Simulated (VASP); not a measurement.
Mg3Be:

```
CELL_PARAMETERS angstrom
-3.26634 0.01451 -3.36910
-3.18618 -3.31000 -0.06565
-6.46889 3.47217 3.29078
ATOMIC_POSITIONS crystal
Mg 0.85092 0.87558 0.37243
Mg 0.38492 0.33534 0.88146
Mg 0.66002 0.66401 0.10021
Mg 0.08823 0.14038 0.63519
Mg 0.95518 0.99134 0.01912
Mg 0.49742 0.51478 0.50693
Be 0.27312 0.26494 0.23513
Be 0.79019 0.71363 0.74952
```

```yaml
Program: VASP 6.6.1
Task: relaxation of cell and atoms
Functional: PBE
Potentials_or_basis: VASP PAW PBE potentials, release 64 (Mg, Be)
Cutoff: 600 eV
k_mesh: 6 × 6 × 6
Occupations: gaussian, width 0.2 eV
Spin: no spin polarisation
```

At the start: pressure 2.9 GPa; volume 18.05 Å³/atom.

Problem. How do energy, volume and symmetry change on relaxing?

Solution. Over 26 steps the energy falls by 93.9 meV/atom and the volume is 18.63 Å³/atom (+3.2 %); space group P1 (No. 1, to 0.1 Å) before, I4/mmm (No. 139, to 0.1 Å).

The path:
```tsv
step	energy change (eV)	largest force (eV/Å)	pressure (GPa)	volume (Å³)
1	0.0000	2.4916	2.89	144.40
2	-0.5120	0.7747	-0.23	151.28
3	-0.5641	0.3827	-1.32	154.77
4	-0.6315	0.3032	-0.60	151.53
5	-0.6698	0.2607	0.64	146.99
6	-0.6952	0.2124	0.25	147.93
7	-0.7068	0.1610	-0.16	149.10
8	-0.7171	0.1080	-0.07	148.72
9	-0.7214	0.0997	0.06	148.25
10	-0.7274	0.0947	0.02	148.31
11	-0.7299	0.0932	-0.01	148.36
12	-0.7343	0.0536	-0.01	148.34
13	-0.7348	0.0481	0.00	148.33
14	-0.7367	0.0328	0.00	148.34
15	-0.7369	0.0415	0.01	148.34
16	-0.7386	0.0331	0.00	148.38
17	-0.7405	0.0693	0.00	148.47
18	-0.7424	0.0614	0.00	148.52
19	-0.7443	0.0585	0.02	148.62
20	-0.7460	0.0563	0.01	148.72
21	-0.7478	0.0560	0.00	148.93
22	-0.7490	0.0520	0.00	148.97
23	-0.7497	0.0489	-0.01	149.02
24	-0.7507	0.0408	0.00	149.01
25	-0.7510	0.0337	0.01	149.00
26	-0.7516	0.0236	-0.01	149.05
```

Final structure:
```
CELL_PARAMETERS angstrom
-3.16311 -0.00093 -3.15565
-3.16545 -3.71825 0.00677
-6.34741 3.72568 3.17036
ATOMIC_POSITIONS crystal
Mg 0.87363 0.88064 0.37415
Mg 0.37704 0.37196 0.87539
Mg 0.62745 0.61868 0.12596
Mg 0.12239 0.13088 0.62475
Mg 0.00402 0.99450 0.99863
Mg 0.49662 0.50680 0.50126
Be 0.25016 0.24598 0.24991
Be 0.74869 0.75055 0.74994
```

The PBE cell relaxation behind this (8 atoms in its input) took 27 min (wall time) on one MPI rank of Intel Xeon 6975P-C (Granite Rapids). Launch command: `mpirun -np 1 vasp_std > vasp.out`. The host was shared, so the time is rough.
